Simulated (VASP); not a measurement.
# CSO in VASP: notebook

Runs on CSO. Level: r2SCAN+D3(BJ). Tasks: single point.

Everything below comes from runs of VASP 6.6.1. Logs are shortened: lines on timing, memory, paths and dates and some standing lists are left out, and cuts for length are marked.

### Step 1. The cell of the first run

The cell holds a disordered packing, 36 atoms: a = 10.309 Å, b = 10.309 Å, c = 10.309 Å, α = 90.00°, β = 90.00°, γ = 90.00°.

### Step 2. Single point, r2SCAN+D3(BJ)

POSCAR reads:

```
CSO
1.0
   10.3090190000      0.0000000000      0.0000000000
    0.0000000000     10.3090190000      0.0000000000
    0.0000000000      0.0000000000     10.3090190000
O C S
12 12 12
Direct
    0.4232888641      0.1394523964      0.7407716995
    0.9621249063     -0.0022854777      1.0418443762
    0.9506181383      0.4786472798      0.3974005383
    0.0535783301      0.2594313249      0.1719901380
    0.6769580738      0.8996905961      0.4929983403
    0.4838208997      0.6690748591      0.1474462468
    0.3118161132      0.3993692983      0.5558180691
    0.6856505606      0.4277098824      0.6911128506
    0.2411591920      0.4931393870      0.2715799355
    0.7138388922      0.2123770670     -0.0466272843
    0.2858396755      0.8262970043      0.4387383409
    0.0529116764      0.7752362947      0.8435962466
    0.3997287296      0.1437843564      0.8506698905
    0.9884635824      0.0512191092      0.9464193431
    0.9291908369      0.3766432149      0.4394222408
    0.1286964359      0.2041020478      0.2347722726
    0.6808659559      0.8590834762      0.5976650473
    0.5488958650      0.7603683427      0.1379783091
    0.2319884455      0.4304655290      0.6283254011
    0.6032315014      0.4528637082      0.7632979378
    0.1917621257      0.5769626784      0.2151472702
    0.6939186783      0.2486050128      0.0581290027
    0.1762227543      0.8260585468      0.4640179630
    0.1613698819      0.7928065927      0.8198300460
    0.3676462921      0.1494012698      0.9982987503
    1.0241366824      0.1238758737      0.8188423422
    0.9003883122      0.2394460244      0.4954922223
    0.2296797353      0.1295360466      0.3184285811
    0.6872955225      0.8045474462      0.7385979057
    0.6370782189      0.8825356003      0.1255583162
    0.1241824152      0.4721791108      0.7260707291
    0.4930188231      0.4879333798      0.8610751941
    0.1244679958      0.6894316053      0.1397938464
    0.6668518841      0.2964824992      0.1987551903
    0.0290677715      0.8250679259      0.4977822943
    0.3072069319      0.8155422905      0.7883381063
```

INCAR.step1 reads:

```
PREC = Accurate
ENCUT = 520
ISMEAR = -1
SIGMA = 0.02
LREAL = Auto
LASPH = T
NELM = 100
NBANDS = 120
GGA = PE
ALGO = Normal
EDIFF = 1E-4
LWAVE = T
LCHARG = F
```

INCAR.step2 reads:

```
PREC = Accurate
ENCUT = 520
EDIFF = 1E-6
ISMEAR = -1
SIGMA = 0.02
LREAL = Auto
LASPH = T
NELM = 100
ALGO = Normal
ISIF = 2
LWAVE = F
LCHARG = T
METAGGA = R2SCAN
LMIXTAU = T
IVDW = 12
VDW_S6 = 1.0
VDW_S8 = 0.78981345
VDW_A1 = 0.49484001
VDW_A2 = 5.73083694
LELF = T
LVHAR = T
NBANDS = 120
ISTART = 1
```

KPOINTS reads:

```
Automatic mesh
0
Gamma
  1 1 1
```

Potentials or basis: VASP PAW PBE potentials, release 64 (O, C, S).

Command:

```sh
$ cat potpaw_PBE.64/O/POTCAR potpaw_PBE.64/C/POTCAR potpaw_PBE.64/S/POTCAR > POTCAR
$ cp INCAR.step1 INCAR
$ mpirun -np 1 vasp_gam > vasp.out
$ cp INCAR.step2 INCAR
$ mpirun -np 1 vasp_gam > vasp.out
```

OUTCAR:

```text
PREC = Accurate
   ENCUT = 520
   EDIFF = 1E-6
   ISMEAR = -1
   LREAL = Auto
   LASPH = T
   NELM = 100
   ISIF = 2
   METAGGA = R2SCAN
   IVDW = 12
   ISTART = 1
 IVDW          = 12

 ion  position               nearest neighbor table
   1  0.423  0.139  0.741-  13 1.16
   2  0.962  0.998  0.042-  14 1.16
   3  0.951  0.479  0.397-  15 1.16
   4  0.054  0.259  0.172-  16 1.16
   5  0.677  0.900  0.493-  17 1.16
   6  0.484  0.669  0.147-  18 1.16
   7  0.312  0.399  0.556-  19 1.16
   8  0.686  0.428  0.691-  20 1.16
   9  0.241  0.493  0.272-  21 1.16
  10  0.714  0.212  0.953-  22 1.16
  11  0.286  0.826  0.439-  23 1.16
  12  0.053  0.775  0.844-  24 1.16
  13  0.400  0.144  0.851-   1 1.16  25 1.56
  14  0.988  0.051  0.946-   2 1.16  26 1.56
  15  0.929  0.377  0.439-   3 1.16  27 1.56
  16  0.129  0.204  0.235-   4 1.16  28 1.56
  17  0.681  0.859  0.598-   5 1.16  29 1.56
[... 5 lines left out ...]
  23  0.176  0.826  0.464-  11 1.16  35 1.56
  24  0.161  0.793  0.820-  12 1.16  36 1.56
  25  0.368  0.149  0.998-  13 1.56
  26  0.024  0.124  0.819-  14 1.56
  27  0.900  0.239  0.495-  15 1.56
  28  0.230  0.130  0.318-  16 1.56
  29  0.687  0.805  0.739-  17 1.56
  30  0.637  0.883  0.126-  18 1.56
  31  0.124  0.472  0.726-  19 1.56
  32  0.493  0.488  0.861-  20 1.56
  33  0.124  0.689  0.140-  21 1.56
  34  0.667  0.296  0.199-  22 1.56
  35  0.029  0.825  0.498-  23 1.56
  36  0.307  0.816  0.788-  24 1.56

  LATTYP: Found a simple cubic cell.
 ALAT       =    10.3090190000

  Lattice vectors:

 A1 = (  10.3090190000,   0.0000000000,   0.0000000000)
 A2 = (   0.0000000000,  10.3090190000,   0.0000000000)
 A3 = (   0.0000000000,   0.0000000000,  10.3090190000)

Analysis of symmetry for initial positions (statically):
=====================================================================
 Subroutine PRICEL returns:
 Original cell was already a primitive cell.

 Routine SETGRP: Setting up the symmetry group for a
 simple cubic supercell.

 Subroutine GETGRP returns: Found  1 space group operations
 (whereof  1 operations were pure point group operations)
 out of a pool of 48 trial point group operations.
[... 155 lines left out ...]
   LSORBIT =      F    spin-orbit coupling
   LASPH  =      T    aspherical Exc in radial PAW
   ENCUT  =  520.0 eV  38.22 Ry    6.18 a.u.  19.17 19.17 19.17*2*pi/ulx,y,z
   NELM   =    100;   NELMIN=  2; NELMDL=  0     # of ELM steps
   EDIFF  = 0.1E-05   stopping-criterion for ELM
   LREAL  =      T    real-space projection
   EDIFFG = 0.1E-04   stopping-criterion for IOM
   NSW    =      0    number of steps for IOM
   IBRION =     -1    ionic relax: 0-MD 1-quasi-New 2-CG
   NFREE  =      0    steps in history (QN), initial steepest desc. (CG)
   ISIF   =      2    stress and relaxation
   ISYM   =      2    0-nonsym 1-usesym 2-fastsym
   POTIM  = 0.5000    time-step for ionic-motion
   TEBEG  =    0.0;   TEEND  =   0.0 temperature during run
   PSTRESS=    0.0 pullay stress
   NELECT =     192.0000    total number of electrons
   NUPDOWN=      -1.0000    fix difference up-down
   EMIN   =  10.00;   EMAX   =-10.00  energy-range for DOS
   EFERMI =   0.00;   METHOD = LEGACY
   ISMEAR =    -1;   SIGMA  =   0.02  broadening in eV -4-tet -1-fermi 0-gaus
   EFERMI_NEDOS =   21; number of points for ismear=-14 and -15
   IALGO  =     38    algorithm
   IMIX   =      4    mixing-type and parameters
     AMIX     =   0.40;   BMIX     =  1.00
     AMIX_MAG =   1.60;   BMIX_MAG =  1.00
  volume/ion in A,a.u.               =      30.43       205.37
  Fermi-wavevector in a.u.,A,eV,Ry     =   0.916132  1.731238 11.419332  0.839297
  Thomas-Fermi vector in A             =   2.040952
   LORBIT       =      0    0 simple, 1 ext, 2 COOP (PROOUT), +10 PAW based schemes
   METAGGA = R2SCAN    functional components
   LHFCALC =     F    Hartree Fock is set to
   AEXX    =    0.0000 exact exchange contribution
   IVDW    =    12    specifies the selected vdW correction
   LEPSILON=     F    determine dielectric tensor
   LRPA    =     F    only Hartree local field effects (RPA)
 non-spin polarized calculation
  energy-cutoff  :      520.00
  volume of cell :     1095.60
 maximum number of plane-waves:     14712
 NGX is ok and might be reduce to    80
   NGX = 39   NGY = 39   NGZ = 39

 number of electron     191.9999986 magnetization

 Free energy of the ion-electron system (eV)
  ---------------------------------------------------
  ext. energy  EPLUGINS =         0.00000000
  ---------------------------------------------------
  free energy    TOTEN  =      -304.89773159 eV

  energy without entropy =     -304.89773159  energy(sigma->0) =     -304.89773159

 E-fermi :  -3.1056     XC(G=0):  -6.0450

 val. band max:       -3.6068435775   @ k =   0.0000   0.0000   0.0000
 cond. band min:       1.6750159096   @ k =   0.0000   0.0000   0.0000
 fundamental gap:      5.2818594872
 Fermi energy:        -3.1055670518

 k-point     1 :       0.0000    0.0000    0.0000
  band No.  band energies     occupation
      1     -26.5709      2.00000
      2     -26.5417      2.00000
      3     -26.4894      2.00000
      4     -26.4677      2.00000
      5     -26.4551      2.00000
      6     -26.4514      2.00000
[... 100 lines left out ...]
    107       1.9828      0.00000
    108       2.0230      0.00000
 [bands above 108 left out]

------------------------ aborting loop because EDIFF is reached ----------------------------------------

 Edisp (eV)   -1.34616

 E8    (eV) :    -0.3133

  FORCE on cell =-STRESS in cart. coord.  units (eV):
  Direction    XX          YY          ZZ          XY          YZ          ZX
  --------------------------------------------------------------------------------------
  -------------------------------------------------------------------------------------
  Total      -0.17287    -0.49404     1.05379    -0.08285    -0.73441    -0.72955
  in kB      -0.25280    -0.72247     1.54104    -0.12116    -1.07399    -1.06688
  external pressure =        0.19 kB  Pullay stress =        0.00 kB

 VOLUME and BASIS-vectors are now :
 -----------------------------------------------------------------------------
  energy-cutoff  :      520.00
  volume of cell :     1095.60
      direct lattice vectors                 reciprocal lattice vectors
    10.309019000  0.000000000  0.000000000     0.097002440  0.000000000  0.000000000
     0.000000000 10.309019000  0.000000000     0.000000000  0.097002440  0.000000000
     0.000000000  0.000000000 10.309019000     0.000000000  0.000000000  0.097002440

 POSITION                                       TOTAL-FORCE (eV/Angst)
 -----------------------------------------------------------------------------------
      4.36369      1.43762      7.63663         0.170604     -0.015045     -0.731458
      9.91856     10.28546      0.43137        -0.184585     -0.364480      0.652739
      9.79994      4.93438      4.09681         0.172600      0.786370     -0.313545
      0.55234      2.67448      1.77305        -0.561017      0.447949     -0.478066
      6.97877      9.27493      5.08233        -0.029608      0.320199     -0.774065
      4.98772      6.89751      1.52003        -0.457124     -0.617001      0.065975
[... 28 lines left out ...]
      0.29966      8.50564      5.13165         0.254130      0.022628     -0.057975
      3.16700      8.40744      8.12699        -0.199261     -0.035177      0.050043
 -----------------------------------------------------------------------------------
    total drift:                               -0.025131     -0.013713      0.006717

  FREE ENERGIE OF THE ION-ELECTRON SYSTEM (eV)
  ---------------------------------------------------
  free  energy   TOTEN  =      -306.2438944370 eV

  energy  without entropy=     -306.2438944370  energy(sigma->0) =     -306.24389444
```

OSZICAR.step1:

```text
N       E                     dE             d eps       ncg     rms          rms(c)
DAV:   1     0.185345236407E+04    0.18535E+04   -0.93159E+04   248   0.140E+03
DAV:   2    -0.523943022484E+01   -0.18587E+04   -0.18011E+04   320   0.310E+02
DAV:   3    -0.246179366902E+03   -0.24094E+03   -0.23881E+03   280   0.123E+02
DAV:   4    -0.253820636790E+03   -0.76413E+01   -0.75523E+01   304   0.237E+01
DAV:   5    -0.254037946677E+03   -0.21731E+00   -0.21645E+00   336   0.382E+00    0.576E+01
DAV:   6    -0.240030507534E+03    0.14007E+02   -0.47094E+01   272   0.248E+01    0.290E+01
DAV:   7    -0.238354039714E+03    0.16765E+01   -0.58914E+00   296   0.110E+01    0.183E+01
DAV:   8    -0.238322419780E+03    0.31620E-01   -0.44604E+00   280   0.494E+00    0.321E+00
DAV:   9    -0.238106070898E+03    0.21635E+00   -0.54550E-01   312   0.278E+00    0.162E+00
DAV:  10    -0.238108122806E+03   -0.20519E-02   -0.18032E-01   288   0.111E+00    0.971E-01
DAV:  11    -0.238108586750E+03   -0.46394E-03   -0.11903E-02   296   0.336E-01    0.354E-01
DAV:  12    -0.238108063513E+03    0.52324E-03   -0.19956E-03   296   0.159E-01    0.162E-01
DAV:  13    -0.238108087341E+03   -0.23828E-04   -0.10995E-03   288   0.103E-01    0.782E-02
DAV:  14    -0.238108047195E+03    0.40146E-04   -0.60488E-05   192   0.345E-02
   1 F= -.23810805E+03 E0= -.23810805E+03  d E =-.150046E-11
```

Run time: 24 min. Hardware: 1 thread of Oxide Virtual Turin-like, shared host; peak memory 1.1 GiB.

What came out:

* Free energy: -306.2439 eV
* Pressure: 0.0 GPa
* Largest force: 1.115 eV/Å
* Band gap on the k mesh: 5.28 eV
* Dispersion energy per atom: -0.037 eV

Forces in eV/Å, atoms in the order of the input:
```
O    0.171 -0.015 -0.731
O   -0.185 -0.364  0.653
O    0.173  0.786 -0.314
O   -0.561  0.448 -0.478
O   -0.030  0.320 -0.774
O   -0.457 -0.617  0.066
O    0.619 -0.231 -0.522
O    0.503 -0.148 -0.457
O    0.311 -0.529  0.351
O    0.127 -0.248 -0.723
O    0.766 -0.010 -0.192
O   -0.829 -0.114  0.174
C   -0.221  0.054  0.969
C    0.236  0.527 -0.906
C   -0.236 -0.996  0.414
C    0.685 -0.523  0.577
C    0.035 -0.400  1.036
C    0.629  0.898 -0.075
C   -0.783  0.312  0.720
C   -0.755  0.231  0.651
C   -0.439  0.736 -0.494
C   -0.182  0.350  1.043
C   -1.009 -0.022  0.242
C    1.024  0.151 -0.229
S    0.072 -0.036 -0.268
S   -0.081 -0.161  0.237
S    0.043  0.185 -0.093
S   -0.112  0.109 -0.101
S   -0.007  0.128 -0.230
S   -0.178 -0.284  0.002
S    0.190 -0.108 -0.183
S    0.270 -0.079 -0.201
S    0.113 -0.232  0.160
S    0.043 -0.104 -0.316
S    0.254  0.023 -0.058
S   -0.199 -0.035  0.050
```

Stress tensor (GPa, compression positive):
```
-0.03 -0.01 -0.11
-0.01 -0.07 -0.11
-0.11 -0.11  0.15
```

Levels at points of the mesh, in eV from the valence-band top:
```tsv
k point	band 93	band 94	band 95	band 96	band 97	band 98	band 99	band 100
(0.00, 0.00, 0.00)	-0.14	-0.11	-0.07	0.00	5.28	5.30	5.32	5.41
```

Caveat: the k points lie up to 0.61 Å⁻¹ apart; the PAW data sets were made with another functional, which shifts forces and pressure a little.

(Continued in part 2 of 2.)
